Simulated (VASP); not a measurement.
# GaAs (F-43m) in VASP: a series of runs

GaAs is run at these levels: PBE; tasks: single point.

Program: VASP 6.6.1. These are calculated values, not measurements. Logs are shortened: lines on timing, memory, paths and dates and some standing lists are left out, and cuts for length are marked.

## 1. The cell of the first run

The structure is cubic, space group F-43m (No. 216). Conventional cell: a = 5.745 Å, b = 5.745 Å, c = 5.745 Å, α = 90.00°, β = 90.00°, γ = 90.00°. Ga (site symmetry -43m) has 4 As at 2.49 Å within 3.3 Å. As (site symmetry -43m) has 4 Ga at 2.49 Å within 3.3 Å.

## 2. Single point, PBE

INCAR

```
ALGO = Normal
EDIFF = 1E-6
ENCUT = 500
GGA = PE
GGA_COMPAT = False
ISIF = 2
ISMEAR = 0
LASPH = True
LCHARG = True
LELF = True
LREAL = False
LVHAR = True
LWAVE = False
NBANDS = 16
NELM = 120
PREC = Accurate
SIGMA = 0.01
```

KPOINTS

```
k-points
0
Gamma
  10 10 10
```

POSCAR

```
GaAs
1.0
    0.0000000000      2.8725648327      2.8725648327
    2.8725648327      0.0000000000      2.8725648327
    2.8725648327      2.8725648327      0.0000000000
Ga As
1 1
Direct
    0.0000000000      0.0000000000      0.0000000000
    0.7500000000      0.7500000000      0.7500000000
```

Potentials or basis: VASP PAW PBE potentials, release 64 (Ga_d, As).

On the command line:

```sh
$ cat potpaw_PBE.64/Ga_d/POTCAR potpaw_PBE.64/As/POTCAR > POTCAR
$ mpirun -np 1 vasp_std > vasp.out
```

OUTCAR:

```text
EDIFF = 1E-6
   ENCUT = 500
   GGA = PE
   ISIF = 2
   ISMEAR = 0
   LASPH = True
   LREAL = False
   NELM = 120
   PREC = Accurate

 ion  position               nearest neighbor table
   1  0.000  0.000  0.000-   2 2.49   2 2.49   2 2.49   2 2.49
   2  0.750  0.750  0.750-   1 2.49   1 2.49   1 2.49   1 2.49

  LATTYP: Found a face centered cubic cell.
 ALAT       =     5.7451296654

  Lattice vectors:

 A1 = (   0.0000000000,   2.8725648327,   2.8725648327)
 A2 = (   2.8725648327,   0.0000000000,   2.8725648327)
 A3 = (   2.8725648327,   2.8725648327,   0.0000000000)

Analysis of symmetry for initial positions (statically):
=====================================================================
 Subroutine PRICEL returns:
 Original cell was already a primitive cell.

 Routine SETGRP: Setting up the symmetry group for a
 face centered cubic supercell.

 Subroutine GETGRP returns: Found 24 space group operations
 (whereof 24 operations were pure point group operations)
 out of a pool of 48 trial point group operations.

The static configuration has the point symmetry T_d .

Analysis of symmetry for dynamics (positions and initial velocities):
=====================================================================
 Subroutine PRICEL returns:
 Original cell was already a primitive cell.

 Routine SETGRP: Setting up the symmetry group for a
 face centered cubic supercell.

 Subroutine GETGRP returns: Found 24 space group operations
 (whereof 24 operations were pure point group operations)
 out of a pool of 48 trial point group operations.

The dynamic configuration has the point symmetry T_d .

 Subroutine INISYM returns: Found 24 space group operations
 (whereof 24 operations are pure point group operations),
 and found     1 'primitive' translations

----------------------------------------------------------------------------------------

                                     Primitive cell

  volume of cell :      47.4067

  direct lattice vectors                    reciprocal lattice vectors
     0.000000000  2.872564833  2.872564833    -0.174060475  0.174060475  0.174060475
     2.872564833  0.000000000  2.872564833     0.174060475 -0.174060475  0.174060475
     2.872564833  2.872564833  0.000000000     0.174060475  0.174060475 -0.174060475

  length of vectors
     4.062420145  4.062420145  4.062420145     0.301481587  0.301481587  0.301481587

  position of ions in fractional coordinates (direct lattice)
     0.000000000  0.000000000  0.000000000
     0.750000000  0.750000000  0.750000000

  ion indices of the primitive-cell ions
   primitive index   ion index
                 1           1
                 2           2

----------------------------------------------------------------------------------------

 KPOINTS: k-points

Automatic generation of k-mesh.
 Grid dimensions read from file:
 generate k-points for:   10   10   10

 Generating k-lattice:

  Cartesian coordinates                     Fractional coordinates (reciprocal lattice)
    -0.017406048  0.017406048  0.017406048     0.100000000  0.000000000  0.000000000
     0.017406048 -0.017406048  0.017406048     0.000000000  0.100000000  0.000000000
     0.017406048  0.017406048 -0.017406048     0.000000000  0.000000000  0.100000000

  Length of vectors
     0.030148159  0.030148159  0.030148159

  Shift w.r.t. Gamma in fractional coordinates (k-lattice)
     0.000000000  0.000000000  0.000000000

 Subroutine IBZKPT returns following result:
 ===========================================

 Found     47 irreducible k-points:

 Following reciprocal coordinates:
            Coordinates               Weight
  0.000000  0.000000  0.000000      1.000000
  0.100000  0.000000  0.000000      8.000000
  0.200000  0.000000  0.000000      8.000000
  0.300000  0.000000  0.000000      8.000000
  0.400000  0.000000  0.000000      8.000000
  0.500000  0.000000  0.000000      4.000000
[... 16 lines left out ...]
  0.300000  0.300000  0.000000      6.000000
  0.400000  0.300000  0.000000     24.000000
 [... further k-points ...]
   k-points           NKPTS =     47   k-points in BZ     NKDIM =     47   number of bands    NBANDS=     16
   number of dos      NEDOS =    301   number of ions     NIONS =      2
   total plane-waves  NPLWV =  27000
   dimension x,y,z NGX =    30 NGY =   30 NGZ =   30
   dimension x,y,z NGXF=    60 NGYF=   60 NGZF=   60
   ions per type =               1   1
   NGX,Y,Z   is equivalent  to a cutoff of  12.28, 12.28, 12.28 a.u.
   NGXF,Y,Z  is equivalent  to a cutoff of  24.55, 24.55, 24.55 a.u.
 SYSTEM =  unknown system
   PREC   = accura    normal or accurate (medium, high low for compatibility)
   ISTART =      0    job   : 0-new  1-cont  2-samecut
   ICHARG =      2    charge: 1-file 2-atom 10-const
   ISPIN  =      1    spin polarized calculation?
   LNONCOLLINEAR =      F non collinear calculations
   LSORBIT =      F    spin-orbit coupling
   LASPH  =      T    aspherical Exc in radial PAW
   ENCUT  =  500.0 eV  36.75 Ry    6.06 a.u.   7.41  7.41  7.41*2*pi/ulx,y,z
   NELM   =    120;   NELMIN=  2; NELMDL= -5     # of ELM steps
   EDIFF  = 0.1E-05   stopping-criterion for ELM
   LREAL  =      F    real-space projection
   EDIFFG = 0.1E-04   stopping-criterion for IOM
   NSW    =      0    number of steps for IOM
   IBRION =     -1    ionic relax: 0-MD 1-quasi-New 2-CG
   NFREE  =      0    steps in history (QN), initial steepest desc. (CG)
   ISIF   =      2    stress and relaxation
   ISYM   =      2    0-nonsym 1-usesym 2-fastsym
   POTIM  = 0.5000    time-step for ionic-motion
   TEBEG  =    0.0;   TEEND  =   0.0 temperature during run
   PSTRESS=    0.0 pullay stress
   NELECT =      18.0000    total number of electrons
   NUPDOWN=      -1.0000    fix difference up-down
   EMIN   =  10.00;   EMAX   =-10.00  energy-range for DOS
   EFERMI =   0.00;   METHOD = LEGACY
   ISMEAR =     0;   SIGMA  =   0.01  broadening in eV -4-tet -1-fermi 0-gaus
   EFERMI_NEDOS =   21; number of points for ismear=-14 and -15
   IALGO  =     38    algorithm
   IMIX   =      4    mixing-type and parameters
     AMIX     =   0.40;   BMIX     =  1.00
     AMIX_MAG =   1.60;   BMIX_MAG =  1.00
  volume/ion in A,a.u.               =      23.70       159.96
  Fermi-wavevector in a.u.,A,eV,Ry     =   1.185457  2.240189 19.120382  1.405308
  Thomas-Fermi vector in A             =   2.321650
   LORBIT       =      0    0 simple, 1 ext, 2 COOP (PROOUT), +10 PAW based schemes
   GGA     = PE    functional components
   LHFCALC =     F    Hartree Fock is set to
   AEXX    =    0.0000 exact exchange contribution
   IVDW    =     0    specifies the selected vdW correction
   LEPSILON=     F    determine dielectric tensor
   LRPA    =     F    only Hartree local field effects (RPA)
 non-spin polarized calculation
 Gauss-broadening in eV      SIGMA  =   0.01
  energy-cutoff  :      500.00
  volume of cell :       47.41
 maximum number of plane-waves:      1243
 NGX is ok and might be reduce to    30

 number of electron      17.9999987 magnetization

 Free energy of the ion-electron system (eV)
  ---------------------------------------------------
  ext. energy  EPLUGINS =         0.00000000
  ---------------------------------------------------
  free energy    TOTEN  =        -8.27512804 eV

  energy without entropy =       -8.27512804  energy(sigma->0) =       -8.27512804

 E-fermi :   3.5621     XC(G=0):  -9.3734

 val. band max:        3.4907093989   @ k =   0.0000   0.0000   0.0000
 cond. band min:       3.6547547695   @ k =   0.0000   0.0000   0.0000
 fundamental gap:      0.1640453705
 Fermi energy:         3.5620657702

 k-point     1 :       0.0000    0.0000    0.0000
  band No.  band energies     occupation
      1     -11.2362      2.00000
      2     -11.2362      2.00000
      3     -11.2362      2.00000
      4     -11.1681      2.00000
      5     -11.1681      2.00000
      6      -8.8998      2.00000
[... 8 lines left out ...]
     15      13.4947      0.00000
     16      13.4947      0.00000

 k-point     2 :       0.1000    0.0000    0.0000
  band No.  band energies     occupation
      1     -11.2432      2.00000
      2     -11.2342      2.00000
      3     -11.2342      2.00000
      4     -11.1682      2.00000
      5     -11.1682      2.00000
      6      -8.7905      2.00000
[... 8 lines left out ...]
     15      12.8634      0.00000
     16      12.8634      0.00000

 k-point     3 :       0.2000    0.0000    0.0000
  band No.  band energies     occupation
      1     -11.2605      2.00000
      2     -11.2294      2.00000
      3     -11.2294      2.00000
      4     -11.1681      2.00000
      5     -11.1681      2.00000
      6      -8.4767      2.00000
[... 8 lines left out ...]
     15      12.3890      0.00000
     16      12.4234      0.00000

 k-point     4 :       0.3000    0.0000    0.0000
  band No.  band energies     occupation
      1     -11.2804      2.00000
      2     -11.2242      2.00000
      3     -11.2242      2.00000
      4     -11.1672      2.00000
      5     -11.1672      2.00000
      6      -8.0090      2.00000
[... 8 lines left out ...]
     15      12.7323      0.00000
     16      12.7323      0.00000

 k-point     5 :       0.4000    0.0000    0.0000
  band No.  band energies     occupation
      1     -11.2955      2.00000
      2     -11.2208      2.00000
      3     -11.2208      2.00000
      4     -11.1657      2.00000
      5     -11.1657      2.00000
      6      -7.5170      2.00000
[... 8 lines left out ...]
     15      13.8845      0.00000
     16      13.8845      0.00000

 k-point     6 :       0.5000    0.0000    0.0000
  band No.  band energies     occupation
      1     -11.3011      2.00000
      2     -11.2197      2.00000
      3     -11.2197      2.00000
      4     -11.1649      2.00000
      5     -11.1649      2.00000
      6      -7.2802      2.00000
[... 8 lines left out ...]
     15      15.1242      0.00000
     16      15.1242      0.00000

 k-point     7 :       0.1000    0.1000    0.0000
  band No.  band energies     occupation
      1     -11.2475      2.00000
      2     -11.2324      2.00000
      3     -11.2324      2.00000
      4     -11.1696      2.00000
      5     -11.1671      2.00000
      6      -8.7540      2.00000
[... 8 lines left out ...]
     15      12.0237      0.00000
     16      13.6520      0.00000

 k-point     8 :       0.2000    0.1000    0.0000
  band No.  band energies     occupation
      1     -11.2615      2.00000
      2     -11.2284      2.00000
      3     -11.2275      2.00000
      4     -11.1710      2.00000
      5     -11.1661      2.00000
      6      -8.5079      2.00000
[... 8 lines left out ...]
     15      12.7958      0.00000
     16      13.3789      0.00000

 k-point     9 :       0.3000    0.1000    0.0000
  band No.  band energies     occupation
      1     -11.2792      2.00000
      2     -11.2240      2.00000
      3     -11.2221      2.00000
      4     -11.1713      2.00000
      5     -11.1651      2.00000
      6      -8.0878      2.00000
[... 8 lines left out ...]
     15      13.1669      0.00000
     16      13.5006      0.00000
[... 172 lines left out ...]
 k-point    19 :       0.5000    0.2000    0.0000
  band No.  band energies     occupation
      1     -11.3076      2.00000
      2     -11.2143      2.00000
      3     -11.2103      2.00000
      4     -11.1734      2.00000
      5     -11.1631      2.00000
      6      -7.1029      2.00000
[... 8 lines left out ...]
     15      15.1213      0.00000
     16      15.1891      0.00000

 k-point    20 :      -0.4000    0.2000    0.0000
  band No.  band energies     occupation
      1     -11.3070      2.00000
      2     -11.2151      2.00000
      3     -11.2115      2.00000
      4     -11.1700      2.00000
      5     -11.1659      2.00000
      6      -7.0373      2.00000
[... 8 lines left out ...]
     15      13.4283      0.00000
     16      14.9067      0.00000

 k-point    21 :      -0.3000    0.2000    0.0000
  band No.  band energies     occupation
      1     -11.2992      2.00000
      2     -11.2168      2.00000
      3     -11.2154      2.00000
      4     -11.1690      2.00000
      5     -11.1674      2.00000
      6      -7.3748      2.00000
[... 8 lines left out ...]
     15      13.5009      0.00000
     16      15.3581      0.00000

 k-point    22 :      -0.2000    0.2000    0.0000
  band No.  band energies     occupation
      1     -11.2864      2.00000
      2     -11.2214      2.00000
      3     -11.2197      2.00000
      4     -11.1705      2.00000
      5     -11.1663      2.00000
      6      -7.8470      2.00000
[... 8 lines left out ...]
     15      13.8753      0.00000
     16      14.5498      0.00000

 k-point    23 :       0.3000    0.3000    0.0000
  band No.  band energies     occupation
      1     -11.3020      2.00000
      2     -11.2095      2.00000
      3     -11.2095      2.00000
      4     -11.1809      2.00000
      5     -11.1610      2.00000
      6      -7.6950      2.00000
[... 8 lines left out ...]
     15      14.8947      0.00000
     16      15.6301      0.00000

 k-point    24 :       0.4000    0.3000    0.0000
  band No.  band energies     occupation
      1     -11.3125      2.00000
      2     -11.2056      2.00000
      3     -11.2045      2.00000
      4     -11.1825      2.00000
      5     -11.1599      2.00000
      6      -7.2921      2.00000
[... 8 lines left out ...]
     15      15.5565      0.00000
     16      15.9871      0.00000

 [... further k-points ...]

------------------------ aborting loop because EDIFF is reached ----------------------------------------

  FORCE on cell =-STRESS in cart. coord.  units (eV):
  Direction    XX          YY          ZZ          XY          YZ          ZX
  --------------------------------------------------------------------------------------
  -------------------------------------------------------------------------------------
  Total        0.0431358      0.0431358      0.0431358     -0.0000000     -0.0000000     -0.0000000
  in kB        1.4578354      1.4578354      1.4578354     -0.0000000     -0.0000000     -0.0000000
  external PRESSURE =       1.4578354 kB  Pullay stress =       0.0000000 kB

 VOLUME and BASIS-vectors are now :
 -----------------------------------------------------------------------------
  energy-cutoff  :      500.00
  volume of cell :       47.41
      direct lattice vectors                 reciprocal lattice vectors
     0.000000000  2.872564833  2.872564833    -0.174060475  0.174060475  0.174060475
     2.872564833  0.000000000  2.872564833     0.174060475 -0.174060475  0.174060475
     2.872564833  2.872564833  0.000000000     0.174060475  0.174060475 -0.174060475

 POSITION                                       TOTAL-FORCE (eV/Angst)
 -----------------------------------------------------------------------------------
      0.00000      0.00000      0.00000        -0.000000     -0.000000     -0.000000
      4.30885      4.30885      4.30885         0.000000      0.000000      0.000000
 -----------------------------------------------------------------------------------
    total drift:                               -0.000000     -0.000000     -0.000000

  FREE ENERGIE OF THE ION-ELECTRON SYSTEM (eV)
  ---------------------------------------------------
  free  energy   TOTEN  =        -8.2751280386 eV

  energy  without entropy=       -8.2751280386  energy(sigma->0) =       -8.27512804
```

It took 32 s on 1 thread of Intel Xeon 8481C, shared host; peak memory 0.19 GiB.

What came out:

```yaml
Free_energy: -8.2751 eV
Pressure: 0.1 GPa
Band_gap_on_the_k_mesh: 0.16 eV
```

Levels at points of the mesh, in eV from the valence-band top:
```
           k point  band 5  band 6  band 7  band 8  band 9  band 10  band 11  band 12  band 13  band 14
(0.00, 0.00, 0.00)  -14.66  -12.39    0.00    0.00    0.00     0.16     3.72     3.72     3.72     7.44
(0.50, 0.00, 0.00)  -14.66  -10.77   -6.38   -1.07   -1.07     0.87     4.62     4.62     7.70    10.04
(0.50, 0.50, 0.00)  -14.65  -10.09   -6.60   -2.51   -2.51     1.55     1.67     9.79     9.79    10.55
```

Caveat: semilocal functionals underestimate gaps, and a narrow one can read as zero.

## 3. Single point, PBE

INCAR

```
SYSTEM = GaAs
PREC = Accurate
ENCUT = 500
EDIFF = 1E-6
ISMEAR = 0
SIGMA = 0.01
LREAL = .False.
LASPH = .True.
NELM = 120
ALGO = Normal
ISIF = 2
LWAVE = .False.
LCHARG = .False.
GGA = PE
NBANDS = 16
GGA_COMPAT = .False.
```

KPOINTS

```
Automatic mesh
0
Gamma
  10 10 10
  0 0 0
```

POSCAR is that of step 2.

Potentials or basis: VASP PAW PBE potentials, release 64 (Ga_d, As).

On the command line:

```sh
$ cat potpaw_PBE.64/Ga_d/POTCAR potpaw_PBE.64/As/POTCAR > POTCAR
$ mpirun -np 1 vasp_std > vasp.out
```

Wall time 45 s (1 thread of Intel Xeon 8481C, shared host); peak memory 0.18 GiB.

It converged, with:

```
Free energy            : -8.2751 eV
Pressure               : 0.1 GPa
Band gap on the k mesh : 0.16 eV
```

Levels at points of the mesh, in eV from the valence-band top:
| k point | band 7 | band 8 | band 9 | band 10 | band 11 | band 12 |
| --- | --- | --- | --- | --- | --- | --- |
| (0.00, 0.00, 0.00) | 0.00 | 0.00 | 0.00 | 0.16 | 3.72 | 3.72 |
| (0.50, 0.00, 0.00) | -6.38 | -1.07 | -1.07 | 0.87 | 4.62 | 4.62 |
| (0.50, 0.50, 0.00) | -6.60 | -2.51 | -2.51 | 1.55 | 1.67 | 9.79 |

Caveat: semilocal functionals underestimate gaps, and a narrow one can read as zero.
